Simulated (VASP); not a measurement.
Wanted: the native input for a VASP 6.6.1 run.

| Property | Result |
| --- | --- |
| Task | single point |
| Functional | r2SCAN |
| Potentials or basis | VASP PAW PBE potentials, release 64 (Co_sv, O_h) |
| Cutoff | 1480 eV |
| k mesh | 10 × 10 × 10 |
| Occupations | gaussian, width 0.02 eV |
| Spin | no spin polarisation |
| Hubbard terms | Co d U = 3.32 eV |
| Dipole correction | no |
| Further INCAR settings | ALGO = Normal; EDIFF = 1e-06; NBANDS = 18 |

CoO:

```
Co O
1.0
     2.44281    0.00000    0.00000
     0.00000    2.44281    0.00000
     0.00000    0.00000    2.44281
Co O
1 1
Direct
  0.00000 0.00000 0.00000
  0.50000 0.50000 0.50000
```

One way to write it, as run:

POSCAR

```
CoO
1.0
    2.4428144089      0.0000000000      0.0000000000
    0.0000000000      2.4428144089      0.0000000000
    0.0000000000      0.0000000000      2.4428144089
Co O
1 1
Direct
    0.0000000000      0.0000000000      0.0000000000
    0.5000000000      0.5000000000      0.5000000000
```

INCAR.step1

```
ALGO = Normal ; EDIFF = 1E-5
ENCUT = 1480 ; GGA = PE
GGA_COMPAT = F ; ISMEAR = 0
LASPH = T ; LCHARG = F
LDAU = T ; LDAUJ = 0 0
LDAUL = 2 -1 ; LDAUTYPE = 2
LDAUU = 3.32 0 ; LMAXMIX = 4
LREAL = F ; LWAVE = T
NBANDS = 18 ; NELM = 200
PREC = Accurate ; SIGMA = 0.02
```

INCAR.step2

```
ALGO = Normal ; EDIFF = 1E-6
ENCUT = 1480 ; GGA_COMPAT = F
ISIF = 2 ; ISMEAR = 0
ISTART = 1 ; LASPH = T
LCHARG = F ; LDAU = T
LDAUJ = 0 0 ; LDAUL = 2 -1
LDAUPRINT = 1 ; LDAUTYPE = 2
LDAUU = 3.32 0 ; LMAXMIX = 4
LMIXTAU = T ; LREAL = F
LWAVE = F ; METAGGA = R2SCAN
NBANDS = 18 ; NELM = 200
PREC = Accurate ; SIGMA = 0.02
```

KPOINTS

```
k-points
0
Gamma
  10 10 10
```

Potentials or basis: VASP PAW PBE potentials, release 64 (Co_sv, O_h).

The run is started by

```sh
$ cat potpaw_PBE.64/Co_sv/POTCAR potpaw_PBE.64/O_h/POTCAR > POTCAR
$ cp INCAR.step1 INCAR
$ mpirun -np 1 vasp_std > vasp.out
$ cp INCAR.step2 INCAR
$ mpirun -np 1 vasp_std > vasp.out
```

It gave:

```
Pressure               : 33.1 GPa
Band gap on the k mesh : zero (an odd number of electrons rules out a gap without spin polarisation)
```

Caveat: the cell stands under pressure; the PAW data sets were made with another functional, which shifts forces and pressure a little; an odd number of electrons without spin polarisation forces a metal; a magnetic or distorted state may lie lower; the run has no spin polarisation; U without spin polarisation on a metal has little footing.

Wall time 4.4 min on 1 thread of AMD EPYC 7R43 64-Core Processor (Zen 3) (shared host), peak memory 0.2 GiB.
